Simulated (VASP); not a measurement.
Runs of VASP 6.6.1 on CaF2. The structure is that of space group Fm-3m (No. 225), or close to it. The cells are those of the table. 

```tsv
task	cell	cutoff (eV)	gap on the mesh (eV)	pressure (GPa)
single point	a = 3.888 Å, angles 60.0°, 3 atoms	600	6.98	-3.2
single point	a = 3.810 Å, angles 60.0°, 3 atoms	600	7.33	1.9
single point	a = 3.784 Å, angles 60.0°, 3 atoms	600	7.45	4.1
electric field gradients	a = 3.784 Å, angles 60.0°, 3 atoms	520	7.45	4.1
single point	a = 3.938 Å, angles 60.0°, 3 atoms	600	6.77	-5.7
single point	a = 3.875 Å, angles 60.0°, 3 atoms	600	(a)	-2.5
electric field gradients	a = 3.902 Å, angles 58.7°, 3 atoms	520	(b)	-1.5
electric field gradients	a = 3.810 Å, angles 60.0°, 3 atoms	520	7.33	1.9
```

Alike in all rows: level PBEsol; potentials or basis VASP PAW PBE potentials, release 64 (Ca_sv, F); no spin polarisation; k mesh 8 × 8 × 8; smearing fermi-dirac 0.02 eV.

**Question.** Fill in the values left out.

**Answer.** (a) 7.04; (b) 7.09.

Caveats: the PAW data sets were made with another functional, which shifts forces and pressure a little.

A k mesh can miss the band edges.

Timing: 7 timed runs behind this (inputs of 3 atoms) took 10 s to 1.7 min of wall time each (median 11 s), on one MPI rank of AMD EPYC 7R43 (Zen 3) or Intel Xeon 6975P-C (Granite Rapids). Launch command: `mpirun -np 1 vasp_std > vasp.out`. The hosts were shared, so the times are rough.
